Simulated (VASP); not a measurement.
Wanted: the native input for a VASP 6.6.1 run.

| Item | Value |
| --- | --- |
| Task | single point |
| Functional | PBE |
| Potentials or basis | VASP PAW PBE potentials, release 64 (Ca_sv, Al, O) |
| Cutoff | 520 eV |
| k mesh | 6 × 6 × 4 |
| Occupations | gaussian, width 0.1 eV |
| Spin | collinear spin, ferromagnetic start |
| Starting moments | [0.0, 0.0, 1.0, 1.0, 1.0, 1.0] μB |
| Dipole correction | no |
| Further INCAR settings | ALGO = Normal; EDIFF = 1e-06; NBANDS = 32 |

The structure of CaAlO4 lies in POSCAR:

```
CaAlO4
1.0
    3.5332274800      0.0000000000      0.0000000000
    0.0000000000      3.5332274800      0.0000000000
    0.0000000000      0.0000000000      5.0846824100
Ca Al O
1 1 4
Direct
    0.5000000000      0.5000000000      0.5000000000
    0.0000000000      0.0000000000      0.0000000000
    0.5000000000      0.0000000000      0.7327468400
    0.0000000000      0.5000000000      0.2672531600
    0.5000000000      0.0000000000      0.2672531600
    0.0000000000      0.5000000000      0.7327468400
```

The cell was generated, and may not be a known phase.

The input as run:

INCAR

```
SYSTEM = CaAlO4
ALGO = Normal ; EDIFF = 1E-6
ENCUT = 520 ; GGA = PE
ISIF = 2 ; ISMEAR = 0
ISPIN = 2 ; LASPH = .True.
LCHARG = .False. ; LORBIT = 11
LREAL = .False. ; LWAVE = .False.
MAGMOM = 0 0 1 1 1 1 ; NBANDS = 32
NELM = 150 ; PREC = Accurate
SIGMA = 0.1
```

KPOINTS

```
k-points
0
Gamma
  6 6 4
  0 0 0
```

Potentials or basis: VASP PAW PBE potentials, release 64 (Ca_sv, Al, O).

Command:

```bash
$ cat potpaw_PBE.64/Ca_sv/POTCAR potpaw_PBE.64/Al/POTCAR potpaw_PBE.64/O/POTCAR > POTCAR
$ mpirun -np 1 vasp_std > vasp.out
```

It gave:

The pressure is 15.4 GPa. The largest force is 4.418 eV/Å. The band gap on the k mesh is zero (filled and empty bands overlap) and the net moment is 2.99 μB per cell. The site moments are Ca +0.04; Al -0.04; O +0.66 μB. The valence electrons inside the program's atomic spheres are Ca 8.56; Al 0.51; O 4.91.

Caveat: the cell stands under pressure; forces of over 1 eV/Å act on the atoms, so gaps and moduli don't describe the material at rest.

Run time: 100 s on 1 thread of AMD EPYC 9R14 (Zen 4) (shared host), peak memory 0.22 GiB.
